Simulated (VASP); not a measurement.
A run of VASP 6.6.1 is set up as follows.

File INCAR:

```
  PREC = Accurate
  ENCUT = 600
  EDIFF = 1E-7
  ISMEAR = 0
  SIGMA = 0.15
  LREAL = F
  LASPH = T
  NELM = 120
  ALGO = Normal
  ISIF = 3
  LWAVE = F
  LCHARG = F
  GGA = PE
  IBRION = 2
  NSW = 36
  EDIFFG = -0.08
  GGA_COMPAT = F
  NELMIN = 4
```

The input KPOINTS:

```
regular mesh
0
Gamma
  3 3 3
```

Contents of POSCAR:

```
Be3Se2O
1.0
    2.9081051300     -3.6685974500      0.0000000000
    2.9081051300      3.6685974500      0.0000000000
    0.0000000000      0.0000000000      4.7199461100
Be Se O
3 2 1
Direct
    0.7736116200      0.7736116200      0.0000000000
    0.2263883800      0.2263883800      0.0000000000
    0.0000000000      0.0000000000      0.5000000000
    0.0000000000      0.5000000000      0.1425407800
    0.5000000000      0.0000000000      0.8574592200
    0.0000000000      0.0000000000      0.0000000000
```

Potentials or basis: VASP PAW PBE potentials, release 64 (Be, Se, O).

Command:

```bash
$ cat potpaw_PBE.64/Be/POTCAR potpaw_PBE.64/Se/POTCAR potpaw_PBE.64/O/POTCAR > POTCAR
$ mpirun -np 1 vasp_std > vasp.out
```

(1) Predict the band gap on the k mesh.

(2) What does it give for the relaxed cell?

(3) Predict the relaxed volume.

(4) Estimate the space group after relaxing (to 0.1 Å).

Results:

(1) 2.16 eV (least direct gap 2.74 eV).

(2) a = 5.080 Å, b = 5.080 Å, c = 3.628 Å, α = 90.00°, β = 90.00°, γ = 78.64°.

(3) 15.30 Å³/atom.

(4) C222 (No. 21).

Caveat: the k points lie up to 0.58 Å⁻¹ apart in the final cell; a cell axis changed by over 15 % at a fixed basis, so the end point is rough.

Run time: the PBE cell relaxation behind this (6 atoms in its input) needed 7.8 min (wall time) on one MPI rank of Intel Xeon 8481C. The host was shared with other jobs.
